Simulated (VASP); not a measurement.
# AlH8 (I4/mmm) in VASP: a series of runs, part 2 of 2

VASP 6.6.1.

### Step 4. Relaxation of cell and atoms, PBE

This run uses another cell than the first one, of 9.50 Å³/atom.

INCAR

```
PREC = Accurate ; ENCUT = 600
EDIFF = 1E-6 ; ISMEAR = 0
SIGMA = 0.1 ; LREAL = F
LASPH = T ; NELM = 100
ALGO = Normal ; ISIF = 3
LWAVE = F ; LCHARG = F
GGA = PE ; IBRION = 2
NSW = 100 ; EDIFFG = -0.01
```

KPOINTS

```
regular mesh
0
Gamma
  12 12 12
```

POSCAR

```
AlH8
1.0
   -3.5241563481      3.5241563481      1.7204596004
    3.5241563481     -3.5241563481      1.7204596004
    3.5241563481      3.5241563481     -1.7204596004
Al H
1 8
Direct
    0.0000000000      0.0000000000      0.0000000000
    0.3973368332      0.3973368332      0.7946736663
    0.6026631668      0.6026631668      0.2053263337
    0.6026631668      0.3973368332      0.0000000000
    0.0000000000      0.5519986880      0.5519986880
    0.4480013120      0.0000000000      0.4480013120
    0.5519986880      0.0000000000      0.5519986880
    0.0000000000      0.4480013120      0.4480013120
    0.3973368332      0.6026631668      0.0000000000
```

Potentials or basis: VASP PAW PBE potentials, release 64 (Al, H).

Command:

```bash
> cat potpaw_PBE.64/Al/POTCAR potpaw_PBE.64/H/POTCAR > POTCAR
> mpirun -np 1 vasp_std > vasp.out
```

OUTCAR:

```text
PREC = Accurate
   ENCUT = 600
   EDIFF = 1E-6
   ISMEAR = 0
   LREAL = F
   LASPH = T
   NELM = 100
   ISIF = 3
   GGA = PE
   IBRION = 2
   NSW = 100
   EDIFFG = -0.01

 ion  position               nearest neighbor table
   1  0.000  0.000  0.000-   4 2.00   9 2.00   4 2.00   9 2.00   3 2.00   2 2.00   3 2.00   2 2.00

   2  0.397  0.397  0.795-   1 2.00   1 2.00
   3  0.603  0.603  0.205-   1 2.00   1 2.00
   4  0.603  0.397  0.000-   1 2.00   1 2.00
   5  0.000  0.552  0.552-   8 0.73
   6  0.448  0.000  0.448-   7 0.73
   7  0.552  0.000  0.552-   6 0.73
   8  0.000  0.448  0.448-   5 0.73
   9  0.397  0.603  0.000-   1 2.00   1 2.00

  LATTYP: Found a body centered tetragonal cell.
 ALAT       =     7.0483126962
 C/A-ratio  =     0.4881904860

  Lattice vectors:

[... 425 lines left out ...]
 Fermi energy:        -1.5427286960

 k-point     1 :       0.0000    0.0000    0.0000
  band No.  band energies     occupation
      1     -10.5676      2.00000
      2      -8.7150      2.00000
      3      -3.6854      2.00000
      4      -3.6854      2.00000
      5      -1.9739      2.00000
      6       1.0571      0.00000
      7       2.3544      0.00000
      8       3.7449      0.00000
      9       4.4942      0.00000
     10       4.4942      0.00000
[... 287 lines left out ...]
 k-point    24 :      -0.4167    0.1667   -0.0000
  band No.  band energies     occupation
      1      -9.8706      2.00000
      2      -8.2571      2.00000
      3      -3.6917      2.00000
      4      -3.4506      2.00000
      5      -3.2109      2.00000
      6      -1.5678      1.27658
      7       2.0999      0.00000
      8       3.5076      0.00000
      9       3.8113      0.00000
     10       4.1844      0.00000

 [... further k-points ...]

------------------------ aborting loop because EDIFF is reached ----------------------------------------

  FORCE on cell =-STRESS in cart. coord.  units (eV):
  Direction    XX          YY          ZZ          XY          YZ          ZX
  --------------------------------------------------------------------------------------
  -------------------------------------------------------------------------------------
  Total       -0.0013147     -0.0013147      0.0159902      0.0000000      0.0000000      0.0000000
  in kB       -0.0235963     -0.0235963      0.2869976      0.0000000      0.0000000      0.0000000
  external PRESSURE =       0.0799350 kB  Pullay stress =       0.0000000 kB
[... 24 lines left out ...]
  FREE ENERGIE OF THE ION-ELECTRON SYSTEM (eV)
  ---------------------------------------------------
  free  energy   TOTEN  =       -25.7591955033 eV

  energy  without entropy=      -25.7518615046  energy(sigma->0) =      -25.75552850

 reached required accuracy - stopping structural energy minimisation
```

OSZICAR:

```text
N       E                     dE             d eps       ncg     rms          rms(c)
DAV:   1     0.818254478436E+01    0.81825E+01   -0.40852E+03  3260   0.864E+02
DAV:   2    -0.257482726116E+02   -0.33931E+02   -0.32058E+02  4400   0.119E+02
DAV:   3    -0.279711104440E+02   -0.22228E+01   -0.22170E+01  3846   0.349E+01
[... 112 lines left out ...]
DAV:   2    -0.257591207788E+02   -0.79438E-07   -0.23560E-06  3612   0.119E-02
  19 F= -.25759121E+02 E0= -.25755453E+02  d E =-.353097E-04
       N       E                     dE             d eps       ncg     rms          rms(c)
DAV:   1    -0.257591947022E+02   -0.74003E-04   -0.18972E-03  3282   0.339E-01    0.778E-03
DAV:   2    -0.257591955770E+02   -0.87478E-06   -0.21100E-05  3752   0.357E-02    0.435E-03
DAV:   3    -0.257591955033E+02    0.73712E-07   -0.13366E-06  2564   0.634E-03
  20 F= -.25759196E+02 E0= -.25755529E+02  d E =-.110034E-03
```

CONTCAR:

```text
AlH8
   1.00000000000000
    -3.5952531407734676    3.5952531407734676    1.7265061599702072
     3.5952531407734676   -3.5952531407734676    1.7265061599702072
     3.5952531407734676    3.5952531407734676   -1.7265061599702072
  Al              H
     1     8
Direct
     0.0000000000000000    0.0000000000000000    0.0000000000000000
     0.3993551096935267    0.3993551096935267    0.7987102192870515
     0.6006448903064733    0.6006448903064733    0.2012897807129485
     0.6006448903064733    0.3993551096935267    0.0000000000000000
     0.0000000000000000    0.5509368078550497    0.5509368078550497
     0.4490631921449503    0.0000000000000000    0.4490631921449503
     0.5509368078550497    0.0000000000000000    0.5509368078550497
     0.0000000000000000    0.4490631921449503    0.4490631921449503
     0.3993551096935267    0.6006448903064733    0.0000000000000000

  0.00000000E+00  0.00000000E+00  0.00000000E+00
  0.00000000E+00  0.00000000E+00  0.00000000E+00
  0.00000000E+00  0.00000000E+00  0.00000000E+00
  0.00000000E+00  0.00000000E+00  0.00000000E+00
  0.00000000E+00  0.00000000E+00  0.00000000E+00
  0.00000000E+00  0.00000000E+00  0.00000000E+00
  0.00000000E+00  0.00000000E+00  0.00000000E+00
  0.00000000E+00  0.00000000E+00  0.00000000E+00
  0.00000000E+00  0.00000000E+00  0.00000000E+00
```

Run time: 17 min. Hardware: 1 thread of Intel Xeon Platinum 8559C (Emerald Rapids), shared host; peak memory 0.37 GiB.

Results:

| Quantity | Value |
| --- | --- |
| Free energy | -25.7592 eV |
| Relaxed volume | 9.92 Å³/atom |
| Relaxed cell | a = 5.370 Å, b = 5.370 Å, c = 5.370 Å, α = 95.93°, β = 95.93°, γ = 142.49° |
| Space group after relaxing (to 0.1 Å) | I4/mmm (No. 139) |
| Energy gained by relaxing | 0.3 meV/atom |
| Ionic steps | 20 |
| Pressure after relaxing | 0.0 GPa |
| Largest force after relaxing | 0.010 eV/Å |
| Band gap on the k mesh | zero (an odd number of electrons rules out a gap without spin polarisation) |

Forces in eV/Å, atoms in the order of the input:
```
Al   0.000  0.000  0.000
H    0.007  0.007  0.000
H   -0.007 -0.007  0.000
H    0.007 -0.007  0.000
H   -0.005  0.000  0.000
H    0.000  0.005  0.000
H    0.000 -0.005  0.000
H    0.005  0.000  0.000
H   -0.007  0.007  0.000
```

Step by step:
```tsv
step	energy change (eV)	largest force (eV/Å)	pressure (GPa)	volume (Å³)
1	0.0000	0.0100	0.25	85.47
2	-0.0004	0.0093	0.15	85.65
3	-0.0006	0.0113	0.06	85.85
4	-0.0006	0.0475	0.00	85.92
5	-0.0006	0.0176	0.03	85.88
6	-0.0007	0.0171	0.03	85.93
7	-0.0008	0.0176	0.04	86.06
8	-0.0009	0.0185	0.06	86.33
9	-0.0011	0.0226	0.08	86.88
10	-0.0012	0.0214	0.10	86.98
11	-0.0013	0.0621	0.14	87.28
12	-0.0014	0.0617	0.14	87.32
13	-0.0014	0.0611	0.13	87.45
14	-0.0016	0.0599	0.12	87.69
15	-0.0019	0.0577	0.10	88.19
16	-0.0020	0.0548	0.05	89.19
17	-0.0022	0.0209	-0.01	89.24
18	-0.0022	0.0210	0.00	89.24
19	-0.0022	0.0182	0.00	89.25
20	-0.0023	0.0097	0.01	89.27
```

Final structure:
```
CELL_PARAMETERS angstrom
-3.59525 3.59525 1.72651
3.59525 -3.59525 1.72651
3.59525 3.59525 -1.72651
ATOMIC_POSITIONS crystal
Al 0.00000 0.00000 0.00000
H 0.39936 0.39936 0.79871
H 0.60064 0.60064 0.20129
H 0.60064 0.39936 0.00000
H 0.00000 0.55094 0.55094
H 0.44906 0.00000 0.44906
H 0.55094 0.00000 0.55094
H 0.00000 0.44906 0.44906
H 0.39936 0.60064 0.00000
```

Caveat: an odd number of electrons without spin polarisation forces a metal; a magnetic or distorted state may lie lower.
